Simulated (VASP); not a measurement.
**Sn2Pt3Se2: single point with r2SCAN**

Sn2Pt3Se2:

```
Pt Se Sn
1.0
     2.85720    4.94881    0.00000
    -2.85720    4.94881    0.00000
     0.00000   -3.29920    4.66739
Pt Se Sn
3 2 2
Direct
  0.00000 0.00000 0.50000
  0.50000 0.00000 0.50000
  0.00000 0.50000 0.50000
  0.28300 0.28300 0.84900
  0.71700 0.71700 0.15100
  0.50000 0.50000 0.50000
  0.00000 0.00000 0.00000
```

```yaml
Program: VASP 6.6.1
Task: single point
Functional: r2SCAN
Potentials_or_basis: VASP PAW PBE potentials, release 64 (Pt, Se, Sn_d)
Cutoff: 520 eV
k_mesh: 7 × 7 × 7
Occupations: fermi-dirac, width 0.1 eV
Spin: no spin polarisation
Dipole_correction: no
Further_INCAR_settings: ALGO = Normal; EDIFF = 1e-06; NBANDS = 44
```

The pressure is 21.4 GPa and the largest force is 4.265 eV/Å. The band gap on the k mesh is zero (bands 35 and 36 overlap by 0.36 eV).

Forces in eV/Å, atoms in the order of the input:
```
Pt   0.000  0.000  0.000
Pt   0.000  0.000  0.000
Pt   0.000  0.000  0.000
Se   0.000  0.000  4.265
Se   0.000  0.000 -4.265
Sn   0.000  0.000  0.000
Sn   0.000  0.000  0.000
```

Stress tensor (GPa, compression positive):
```
22.30  0.00  0.00
 0.00 22.30  0.00
 0.00  0.00 19.57
```

Levels at points of the mesh, in eV from the Fermi level:
```
           k point  band 31  band 32  band 33  band 34  band 35  band 36  band 37  band 38  band 39  band 40
(0.00, 0.00, 0.00)    -2.94    -2.84    -2.84    -0.97    -0.87    -0.11    -0.11     0.04     2.19     2.19
```

Wall time 21 min on 1 thread of Intel Xeon 8481C (shared host), peak memory 0.46 GiB.

Caveat: the cell stands under pressure; the PAW data sets were made with another functional, which shifts forces and pressure a little; spin-orbit coupling is left out, which moves the levels of the heavy elements.
